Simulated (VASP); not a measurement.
LuFe2Si2, 5 atoms in the cell. It takes space group I4/mmm (No. 139, tetragonal). Conventional cell: a = 3.841 Å, b = 3.841 Å, c = 9.727 Å, α = 90.00°, β = 90.00°, γ = 90.00°. Lu (site symmetry 4/mmm) has 10 Si at 2.98 to 3.64 Å and 8 Fe at 3.10 Å and 4 Lu at 3.84 Å within 3.9 Å. Fe (site symmetry -4m2) has 4 Si at 2.27 Å and 4 Fe at 2.72 Å and 4 Lu at 3.10 Å within 3.1 Å. Within 3.0 Å of Si (site symmetry 4mm) lie 4 Fe at 2.27 Å and 1 Si at 2.45 Å and 4 Lu at 2.98 Å. 

| Property | Result |
| --- | --- |
| Program | VASP 6.6.1 |
| Task | single point |
| Functional | PBE |
| Potentials or basis | VASP PAW PBE potentials, release 64 (Lu, Fe, Si) |
| Cutoff | 520 eV |
| k mesh | 6 × 6 × 6 |
| Occupations | gaussian, width 0.1 eV |
| Spin | collinear spin, ferromagnetic start |
| Starting moments | [0.0, 4.0, 4.0, 0.0, 0.0] μB |
| Dipole correction | no |
| Further INCAR settings | ALGO = Normal; EDIFF = 1e-06; NBANDS = 36 |

Potentials or basis: VASP PAW PBE potentials, release 64 (Lu, Fe, Si).

Launch:

```bash
$ cat potpaw_PBE.64/Lu/POTCAR potpaw_PBE.64/Fe/POTCAR potpaw_PBE.64/Si/POTCAR > POTCAR
$ mpirun -np 1 vasp_std > vasp.out
```

Hardware: 1 thread of Intel(R) Xeon(R) Platinum 8488C (Sapphire Rapids), on a shared host.

Task: How long does it take, and how much memory?

Result: Run time: 5.1 min on 1 thread of Intel(R) Xeon(R) Platinum 8488C (Sapphire Rapids), on a shared host, peak memory 0.4 GiB. Counts: scf iterations 15, k points 30.
